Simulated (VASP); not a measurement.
# Mn3Cu (Pm-3m) in VASP: further runs

The runs below take Mn3Cu through single point, relaxation of cell and atoms, with PBE.

Program: VASP 6.6.1. These are calculated values, not measurements. Logs are shortened: lines on timing, memory, paths and dates and some standing lists are left out, and cuts for length are marked.

## Step 1: The cell of the first run

The structure is cubic, space group Pm-3m (No. 221). Conventional cell: a = 3.735 Å, b = 3.735 Å, c = 3.735 Å, α = 90.00°, β = 90.00°, γ = 90.00°. Mn (site symmetry 4/mmm) has 8 Mn at 2.64 Å and 4 Cu at 2.64 Å within 3.5 Å. Cu (site symmetry m-3m) has 12 Mn at 2.64 Å within 3.5 Å.

## Step 2: Single point, PBE

Contents of INCAR:

```
PREC = Accurate
ENCUT = 520
EDIFF = 1E-7
ISMEAR = 0
SIGMA = 0.1
LREAL = F
LASPH = T
NELM = 80
ALGO = Fast
ISIF = 2
LWAVE = F
LCHARG = F
GGA = PE
NBANDS = 33
```

Contents of KPOINTS:

```
regular mesh
0
Gamma
  12 12 12
```

Contents of POSCAR:

```
Mn3Cu
1.0
    3.7348042003      0.0000000000      0.0000000000
    0.0000000000      3.7348042003      0.0000000000
    0.0000000000      0.0000000000      3.7348042003
Mn Cu
3 1
Direct
    0.0000000000      0.5000000000      0.5000000000
    0.5000000000      0.0000000000      0.5000000000
    0.5000000000      0.5000000000      0.0000000000
    0.0000000000      0.0000000000      0.0000000000
```

Potentials or basis: VASP PAW PBE potentials, release 64 (Mn_pv, Cu).

Command:

```console
> cat potpaw_PBE.64/Mn_pv/POTCAR potpaw_PBE.64/Cu/POTCAR > POTCAR
> mpirun -np 1 vasp_std > vasp.out
```

OUTCAR:

```text
PREC = Accurate
   ENCUT = 520
   EDIFF = 1E-7
   ISMEAR = 0
   LREAL = F
   LASPH = T
   NELM = 80
   ISIF = 2
   GGA = PE

 ion  position               nearest neighbor table
   1  0.000  0.500  0.500-   2 2.64   3 2.64   4 2.64   3 2.64   4 2.64   2 2.64   4 2.64   4 2.64
                             2 2.64   3 2.64   3 2.64   2 2.64
   2  0.500  0.000  0.500-   1 2.64   3 2.64   4 2.64   3 2.64   4 2.64   1 2.64   3 2.64   3 2.64
                             1 2.64   4 2.64   4 2.64   1 2.64
   3  0.500  0.500  0.000-   1 2.64   2 2.64   4 2.64   1 2.64   2 2.64   2 2.64   4 2.64   2 2.64
                             1 2.64   4 2.64   1 2.64   4 2.64
   4  0.000  0.000  0.000-   1 2.64   2 2.64   3 2.64   1 2.64   2 2.64   1 2.64   3 2.64   1 2.64
                             2 2.64   3 2.64   2 2.64   3 2.64

  LATTYP: Found a simple cubic cell.
 ALAT       =     3.7348042003

  Lattice vectors:

 A1 = (   3.7348042003,   0.0000000000,   0.0000000000)
 A2 = (   0.0000000000,   3.7348042003,   0.0000000000)
 A3 = (   0.0000000000,   0.0000000000,   3.7348042003)

Analysis of symmetry for initial positions (statically):
=====================================================================
 Subroutine PRICEL returns:
 Original cell was already a primitive cell.

 Routine SETGRP: Setting up the symmetry group for a
 simple cubic supercell.

 Subroutine GETGRP returns: Found 48 space group operations
 (whereof 48 operations were pure point group operations)
 out of a pool of 48 trial point group operations.

The static configuration has the point symmetry O_h .

Analysis of symmetry for dynamics (positions and initial velocities):
=====================================================================
 Subroutine PRICEL returns:
 Original cell was already a primitive cell.

 Routine SETGRP: Setting up the symmetry group for a
 simple cubic supercell.

 Subroutine GETGRP returns: Found 48 space group operations
 (whereof 48 operations were pure point group operations)
 out of a pool of 48 trial point group operations.

The dynamic configuration has the point symmetry O_h .

 Subroutine INISYM returns: Found 48 space group operations
 (whereof 48 operations are pure point group operations),
 and found     1 'primitive' translations

----------------------------------------------------------------------------------------

                                     Primitive cell

  volume of cell :      52.0959

  direct lattice vectors                    reciprocal lattice vectors
     3.734804200  0.000000000  0.000000000     0.267751653  0.000000000  0.000000000
     0.000000000  3.734804200  0.000000000     0.000000000  0.267751653  0.000000000
     0.000000000  0.000000000  3.734804200     0.000000000  0.000000000  0.267751653

  length of vectors
     3.734804200  3.734804200  3.734804200     0.267751653  0.267751653  0.267751653

  position of ions in fractional coordinates (direct lattice)
     0.000000000  0.500000000  0.500000000
     0.500000000  0.000000000  0.500000000
     0.500000000  0.500000000  0.000000000
     0.000000000  0.000000000  0.000000000

  ion indices of the primitive-cell ions
   primitive index   ion index
                 1           1
                 2           2
                 3           3
                 4           4

----------------------------------------------------------------------------------------

 KPOINTS: regular mesh

Automatic generation of k-mesh.
 Grid dimensions read from file:
 generate k-points for:   12   12   12

 Generating k-lattice:

  Cartesian coordinates                     Fractional coordinates (reciprocal lattice)
     0.022312638  0.000000000  0.000000000     0.083333333  0.000000000  0.000000000
     0.000000000  0.022312638  0.000000000     0.000000000  0.083333333  0.000000000
     0.000000000  0.000000000  0.022312638     0.000000000  0.000000000  0.083333333

  Length of vectors
     0.022312638  0.022312638  0.022312638

  Shift w.r.t. Gamma in fractional coordinates (k-lattice)
     0.000000000  0.000000000  0.000000000

 Subroutine IBZKPT returns following result:
 ===========================================

 Found     84 irreducible k-points:

 Following reciprocal coordinates:
            Coordinates               Weight
  0.000000  0.000000  0.000000      1.000000
  0.083333  0.000000  0.000000      6.000000
  0.166667  0.000000  0.000000      6.000000
  0.250000  0.000000  0.000000      6.000000
  0.333333  0.000000  0.000000      6.000000
  0.416667  0.000000  0.000000      6.000000
[... 16 lines left out ...]
  0.333333  0.333333  0.000000     12.000000
  0.416667  0.333333  0.000000     24.000000
 [... further k-points ...]
   k-points           NKPTS =     84   k-points in BZ     NKDIM =     84   number of bands    NBANDS=     33
   number of dos      NEDOS =    301   number of ions     NIONS =      4
   total plane-waves  NPLWV =  21952
[... 35 lines left out ...]
     AMIX_MAG =   1.60;   BMIX_MAG =  1.00
  volume/ion in A,a.u.               =      13.02        87.89
  Fermi-wavevector in a.u.,A,eV,Ry     =   1.614843  3.051611 35.480160  2.607718
  Thomas-Fermi vector in A             =   2.709687
   LORBIT       =      0    0 simple, 1 ext, 2 COOP (PROOUT), +10 PAW based schemes
   GGA     = PE    functional components
   LHFCALC =     F    Hartree Fock is set to
   AEXX    =    0.0000 exact exchange contribution
   IVDW    =     0    specifies the selected vdW correction
   LEPSILON=     F    determine dielectric tensor
   LRPA    =     F    only Hartree local field effects (RPA)
 non-spin polarized calculation
 RMM-DIIS sequential band-by-band and
 Gauss-broadening in eV      SIGMA  =   0.10
  energy-cutoff  :      520.00
  volume of cell :       52.10
 maximum number of plane-waves:      1420
 NGX is ok and might be reduce to    28
   NGX = 13   NGY = 13   NGZ = 13

 number of electron      50.0000115 magnetization

 Free energy of the ion-electron system (eV)
  ---------------------------------------------------
  ext. energy  EPLUGINS =         0.00000000
  ---------------------------------------------------
  free energy    TOTEN  =       -28.76393452 eV

  energy without entropy =      -28.72319220  energy(sigma->0) =      -28.74356336

 E-fermi :   7.7914     XC(G=0): -12.7260

 val. band max:        7.7862386367   @ k =   0.4167   0.4167   0.1667
 cond. band min:       7.7955585589   @ k =   0.3333   0.1667   0.0000
 fundamental gap:      0.0093199222
 Fermi energy:         7.7914410877

 k-point     1 :       0.0000    0.0000    0.0000
  band No.  band energies     occupation
      1     -40.3980      2.00000
      2     -40.3980      2.00000
      3     -40.3980      2.00000
      4     -40.2338      2.00000
      5     -40.2338      2.00000
      6     -40.2338      2.00000
[... 25 lines left out ...]
     32      10.1093      0.00000
     33      10.1093      0.00000

 k-point     2 :       0.0833    0.0000    0.0000
  band No.  band energies     occupation
      1     -40.3954      2.00000
      2     -40.3954      2.00000
      3     -40.3939      2.00000
      4     -40.2346      2.00000
      5     -40.2346      2.00000
      6     -40.2341      2.00000
[... 25 lines left out ...]
     32      10.5070      0.00000
     33      10.5070      0.00000

 k-point     3 :       0.1667    0.0000    0.0000
  band No.  band energies     occupation
      1     -40.3880      2.00000
      2     -40.3880      2.00000
      3     -40.3816      2.00000
      4     -40.2369      2.00000
      5     -40.2369      2.00000
      6     -40.2348      2.00000
[... 25 lines left out ...]
     32      11.2654      0.00000
     33      11.2654      0.00000

 k-point     4 :       0.2500    0.0000    0.0000
  band No.  band energies     occupation
      1     -40.3768      2.00000
      2     -40.3768      2.00000
      3     -40.3620      2.00000
      4     -40.2411      2.00000
      5     -40.2411      2.00000
      6     -40.2357      2.00000
[... 673 lines left out ...]
     32      11.9809      0.00000
     33      12.1454      0.00000

 k-point    23 :       0.3333    0.3333    0.0000
  band No.  band energies     occupation
      1     -40.3817      2.00000
      2     -40.3266      2.00000
      3     -40.3240      2.00000
      4     -40.2821      2.00000
      5     -40.2499      2.00000
      6     -40.2378      2.00000
[... 25 lines left out ...]
     32      10.3032      0.00000
     33      12.7315      0.00000

 k-point    24 :       0.4167    0.3333    0.0000
  band No.  band energies     occupation
      1     -40.3757      2.00000
      2     -40.3459      2.00000
      3     -40.3090      2.00000
      4     -40.2699      2.00000
      5     -40.2530      2.00000
      6     -40.2481      2.00000
[... 25 lines left out ...]
     32      10.5753      0.00000
     33      11.8487      0.00000

 [... further k-points ...]

------------------------ aborting loop because EDIFF is reached ----------------------------------------

  FORCE on cell =-STRESS in cart. coord.  units (eV):
  Direction    XX          YY          ZZ          XY          YZ          ZX
  --------------------------------------------------------------------------------------
  -------------------------------------------------------------------------------------
  Total       -9.1277576     -9.1277576     -9.1277576     -0.0000000      0.0000000     -0.0000000
  in kB     -280.7185828   -280.7185828   -280.7185828     -0.0000000      0.0000000     -0.0000000
  external PRESSURE =    -280.7185828 kB  Pullay stress =       0.0000000 kB

 VOLUME and BASIS-vectors are now :
 -----------------------------------------------------------------------------
  energy-cutoff  :      520.00
  volume of cell :       52.10
      direct lattice vectors                 reciprocal lattice vectors
     3.734804200  0.000000000  0.000000000     0.267751653  0.000000000  0.000000000
     0.000000000  3.734804200  0.000000000     0.000000000  0.267751653  0.000000000
     0.000000000  0.000000000  3.734804200     0.000000000  0.000000000  0.267751653

 POSITION                                       TOTAL-FORCE (eV/Angst)
 -----------------------------------------------------------------------------------
      0.00000      1.86740      1.86740         0.000000      0.000000      0.000000
      1.86740      0.00000      1.86740         0.000000      0.000000      0.000000
      1.86740      1.86740      0.00000         0.000000      0.000000      0.000000
      0.00000      0.00000      0.00000         0.000000      0.000000      0.000000
 -----------------------------------------------------------------------------------
    total drift:                                0.000000      0.000000      0.000000

  FREE ENERGIE OF THE ION-ELECTRON SYSTEM (eV)
  ---------------------------------------------------
  free  energy   TOTEN  =       -28.7639345212 eV

  energy  without entropy=      -28.7231922039  energy(sigma->0) =      -28.74356336
```

It took 70 s on 1 thread of Intel Xeon 6975P-C (Granite Rapids), shared host; peak memory 0.23 GiB.

What came out:

```
Free energy            : -28.7639 eV
Pressure               : -28.1 GPa
Band gap on the k mesh : zero (bands 25 and 26 overlap by 0.97 eV)
```

Levels at points of the mesh, in eV from the Fermi level:
```
           k point  band 21  band 22  band 23  band 24  band 25  band 26  band 27  band 28  band 29  band 30
(0.00, 0.00, 0.00)    -1.18     0.24     0.24     0.24     0.67     0.67     1.12     1.38     1.38     1.38
(0.50, 0.00, 0.00)    -0.83    -0.83    -0.64    -0.59    -0.21    -0.02    -0.02     0.09     0.15     0.69
(0.50, 0.50, 0.00)    -1.59    -1.59    -0.65    -0.65    -0.29    -0.29    -0.29     0.24     0.27     1.13
(0.50, 0.50, 0.50)    -1.08    -0.24    -0.24    -0.24     0.19     0.19     0.19     0.23     0.44     0.44
```

Caveat: the cell stands under tension; the run has no spin polarisation.

## Step 3: Single point, PBE

This run uses another cell than the first one, of 10.15 Å³/atom.

Contents of INCAR:

```
SYSTEM = Mn3Cu
ALGO = Normal
EDIFF = 1E-6
ENCUT = 520
GGA = PE
ISIF = 2
ISMEAR = 0
LASPH = .True.
LCHARG = .False.
LREAL = .False.
LWAVE = .False.
NBANDS = 33
NELM = 80
PREC = Accurate
SIGMA = 0.1
```

Contents of KPOINTS:

```
k-points
0
Gamma
  12 12 12
  0 0 0
```

Contents of POSCAR:

```
Mn3Cu
1.0
    3.4374504390      0.0000000000      0.0000000000
    0.0000000000      3.4374504390      0.0000000000
    0.0000000000      0.0000000000      3.4374504390
Mn Cu
3 1
Direct
    0.0000000000      0.5000000000      0.5000000000
    0.5000000000      0.0000000000      0.5000000000
    0.5000000000      0.5000000000      0.0000000000
    0.0000000000      0.0000000000      0.0000000000
```

Potentials or basis: VASP PAW PBE potentials, release 64 (Mn_pv, Cu).

Command:

```console
> cat potpaw_PBE.64/Mn_pv/POTCAR potpaw_PBE.64/Cu/POTCAR > POTCAR
> mpirun -np 1 vasp_std > vasp.out
```

Wall time 47 s (1 thread of Intel Xeon 6975P-C (Granite Rapids), shared host); peak memory 0.22 GiB.

The run converged. Its results:

- Free energy: -29.4003 eV
- Pressure: 22.0 GPa
- Band gap on the k mesh: zero (bands 25 and 26 overlap by 1.44 eV)

Levels at points of the mesh, in eV from the Fermi level:
```csv
k point,band 23,band 24,band 25,band 26,band 27,band 28
"(0.00, 0.00, 0.00)",0.39,0.39,0.98,0.98,1.61,1.99
"(0.50, 0.00, 0.00)",-0.84,-0.83,-0.30,-0.06,-0.06,0.19
"(0.50, 0.50, 0.00)",-0.89,-0.89,-0.46,-0.46,-0.45,0.33
"(0.50, 0.50, 0.50)",-0.49,-0.49,0.31,0.31,0.31,0.40
```

Caveat: the cell stands under pressure; the run has no spin polarisation. Spin polarisation is off, so any magnetic state and its effect on volume and gap are missing.

## Step 4: Single point, PBE, collinear spin, ferromagnetic start

This run uses another cell than the first one, of 11.04 Å³/atom.

Contents of INCAR:

```
  PREC = Accurate
  ENCUT = 520
  EDIFF = 1E-7
  ISMEAR = 0
  SIGMA = 0.1
  LREAL = False
  LASPH = True
  NELM = 150
  ALGO = Fast
  ISIF = 2
  LWAVE = False
  LCHARG = False
  ISPIN = 2
  MAGMOM = 2.59 2.59 2.59 0.21
  LORBIT = 11
  NUPDOWN = 7.5
  LMAXMIX = 4
  GGA = PE
  NBANDS = 37
```

Contents of KPOINTS:

```
Automatic mesh
0
Gamma
  12 12 12
```

Contents of POSCAR:

```
Mn3Cu
1.0
    3.5343305890      0.0000000000      0.0000000000
    0.0000000000      3.5343305890      0.0000000000
    0.0000000000      0.0000000000      3.5343305890
Mn Cu
3 1
Direct
    0.0000000000      0.5000000000      0.5000000000
    0.5000000000      0.0000000000      0.5000000000
    0.5000000000      0.5000000000      0.0000000000
    0.0000000000      0.0000000000      0.0000000000
```

Command:

```console
> cat potpaw_PBE.64/Mn_pv/POTCAR potpaw_PBE.64/Cu/POTCAR > POTCAR
> mpirun -np 1 vasp_std > vasp.out
```

Wall time 2.4 min (1 thread of Intel Xeon 6975P-C (Granite Rapids), shared host); peak memory 0.31 GiB.

The run converged. Its results:

```yaml
Free_energy: -28.9831 eV
Pressure: 24.4 GPa
Net_moment: 7.50 μB per cell
Site_moments: Mn +2.40; Cu +0.15 μB
Valence_electrons_inside_the_program's_atomic_spheres: Mn 11.89; Cu 10.25
```

Caveat: the cell stands under pressure; the total moment is fixed, so each spin has its own Fermi level.

## Step 5: Relaxation of cell and atoms, PBE, collinear spin, ferromagnetic start

This run uses another cell than the first one, of 11.04 Å³/atom.

Contents of INCAR:

```
SYSTEM = Mn3Cu
ALGO = Normal
EDIFF = 1E-7
EDIFFG = -0.01
ENCUT = 600
GGA = PE
IBRION = 2
ISIF = 3
ISMEAR = 0
ISPIN = 2
LASPH = .True.
LCHARG = .False.
LMAXMIX = 4
LORBIT = 11
LREAL = .False.
LWAVE = .False.
MAGMOM = 4 4 4 0
NELM = 150
NSW = 80
PREC = Accurate
SIGMA = 0.1
```

Contents of KPOINTS:

```
k-points
0
Gamma
  12 12 12
  0 0 0
```

Contents of POSCAR:

```
Mn3Cu
1.0
    3.5343305851      0.0000000000      0.0000000000
    0.0000000000      3.5343305851      0.0000000000
    0.0000000000      0.0000000000      3.5343305851
Mn Cu
3 1
Direct
    0.0000000000      0.5000000000      0.5000000000
    0.5000000000      0.0000000000      0.5000000000
    0.5000000000      0.5000000000      0.0000000000
    0.0000000000      0.0000000000      0.0000000000
```

Command:

```console
> cat potpaw_PBE.64/Mn_pv/POTCAR potpaw_PBE.64/Cu/POTCAR > POTCAR
> mpirun -np 1 vasp_std > vasp.out
```

It took 10 min on 1 thread of Oxide Virtual Turin-like, shared host; peak memory 0.31 GiB.

The run converged. Its results:

```
Free energy                                           : -29.6486 eV
Relaxed volume                                        : 11.05 Å³/atom
Relaxed cell                                          : a = 3.536 Å, b = 3.536 Å, c = 3.536 Å, α = 90.00°, β = 90.00°, γ = 90.00°
Space group after relaxing (to 0.1 Å)                 : Pm-3m (No. 221)
Energy gained by relaxing                             : 0.0 meV/atom
Ionic steps                                           : 3
Pressure after relaxing                               : 0.0 GPa
Net moment                                            : 1.83 μB per cell
Site moments                                          : Mn +0.61; Cu -0.03 μB
Valence electrons inside the program's atomic spheres : Mn 11.87; Cu 10.22
```

Final structure:
```yaml
crystal:
  lattice:
    - [3.53554, 0.00000, 0.00000]
    - [0.00000, 3.53554, 0.00000]
    - [0.00000, 0.00000, 3.53554]
  atoms:
    - { symbol: Mn, position: [0.00000, 0.50000, 0.50000] }
    - { symbol: Mn, position: [0.50000, 0.00000, 0.50000] }
    - { symbol: Mn, position: [0.50000, 0.50000, 0.00000] }
    - { symbol: Cu, position: [0.00000, 0.00000, 0.00000] }
```

Levels at points of the mesh, in eV from the Fermi level:
Spin up:
```csv
k point,band 22,band 23,band 24,band 25,band 26,band 27,band 28,band 29,band 30,band 31
"(0.00, 0.00, 0.00)",0.19,0.19,0.19,0.46,0.46,1.07,1.65,1.65,1.65,2.61
"(0.50, 0.00, 0.00)",-1.08,-1.02,-0.97,-0.62,-0.18,-0.18,-0.16,0.02,0.47,1.66
"(0.50, 0.50, 0.00)",-2.26,-0.86,-0.86,-0.76,-0.76,-0.70,0.14,0.20,1.36,1.66
"(0.50, 0.50, 0.50)",-0.39,-0.39,-0.39,-0.04,-0.04,-0.04,0.32,0.41,0.41,1.26
```
Spin down:
```csv
k point,band 21,band 22,band 23,band 24,band 25,band 26,band 27,band 28
"(0.00, 0.00, 0.00)",-1.10,0.63,0.63,0.63,1.51,1.51,1.94,2.06
"(0.50, 0.00, 0.00)",-0.78,-0.78,-0.41,-0.30,0.25,0.25,0.31,0.44
"(0.50, 0.50, 0.00)",-1.69,-1.69,-0.56,-0.56,0.08,0.18,0.18,0.58
"(0.50, 0.50, 0.50)",-1.01,-0.35,-0.35,-0.35,0.42,0.81,0.81,0.81
```

## Step 6: The runs side by side

```csv
task,spin,fixed moment (μB),cell,cutoff (eV),gap on the mesh (eV),pressure (GPa),moment (μB)
single point,off,-,"a = 3.735 Å, 4 atoms",520,none,-28.1,-
single point,off,-,"a = 3.437 Å, 4 atoms",520,none,22.0,-
single point,"collinear, ferromagnetic start",7.5,"a = 3.534 Å, 4 atoms",520,-,24.4,7.50
relaxation of cell and atoms,"collinear, ferromagnetic start",-,"relaxed from a = 3.534 Å, 4 atoms",600,none,0.0,1.83
```

Alike in all rows: level PBE; potentials or basis VASP PAW PBE potentials, release 64 (Mn_pv, Cu); k mesh 12 × 12 × 12; smearing gaussian 0.1 eV.

Caveats: the cell stands under pressure (at least some runs); the cell stands under tension (at least some runs); the total moment is fixed, so each spin has its own Fermi level (at least some runs).

Total energies depend on the potentials used, so only differences within one code and one set of settings carry meaning.
